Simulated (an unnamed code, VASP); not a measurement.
**Sb: VASP beside the unnamed code**

```xyz
2
Lattice="2.1257 1.2122 3.7270 -2.1755 1.2337 3.7485 -0.0063 -2.5020 3.7564" Properties=species:S:1:pos:R:3 pbc="T T T"
Sb   -0.0131   -0.0131    2.6242
Sb   -0.0430   -0.0430    8.6078
```

Change from the starting cell: equal xy, yz and zx shear strains of -1 %, PAW files.

Alike in both runs: task electric field gradients; functional LDA; k mesh 12 × 12 × 12; occupations fermi-dirac, width 0.03 eV; no spin polarisation.

|  | VASP | unnamed code |
| --- | --- | --- |
| version | VASP 6.6.1 | unnamed code |
| potentials or method | VASP PAW LDA potentials, release 64 (Sb_d_GW) | PAW with the unnamed code's default frozen-core files, scalar-relativistic |
| plane-wave cutoff (eV) | 400 | 420 |
| valence electrons in the cell | 30 | 30 |

VASP gave:

* rms of the force components (eV/Å): 0.057
* size of Vzz on the site where it differs most (V/Å²): 46.9

**Question.** What did the unnamed code give for the same quantities?

**Answer.** rms of the force components (eV/Å): 0.052; size of Vzz on the site where it differs most (V/Å²): 47.6.

LDA's correlation is that of Perdew and Zunger in VASP and of Perdew and Wang (1992) in the unnamed code. Atom by atom the forces differ by 0.007 eV/Å (rms over components).

Neither program's run includes spin-orbit coupling.

Time and hardware:

|  | VASP | unnamed code |
| --- | --- | --- |
| wall time | not given | 50 s |
| run on | 1 core | 1 thread |
| processor | Intel Xeon 6975P-C (Granite Rapids) | Arm Neoverse V1 |
| launch command | `mpirun -np 1 vasp_std > vasp.out` | `dft run input.yaml --threads 1 --pin off --max-ram 3072MiB --backend cpu --events-out ev --progress --plain --runs-dir out` |

Each time is that of a single run on a host shared with other jobs, which can slow it. A time includes anything else that the run computed. The unnamed code was a development build. These times show the scale of the cost.
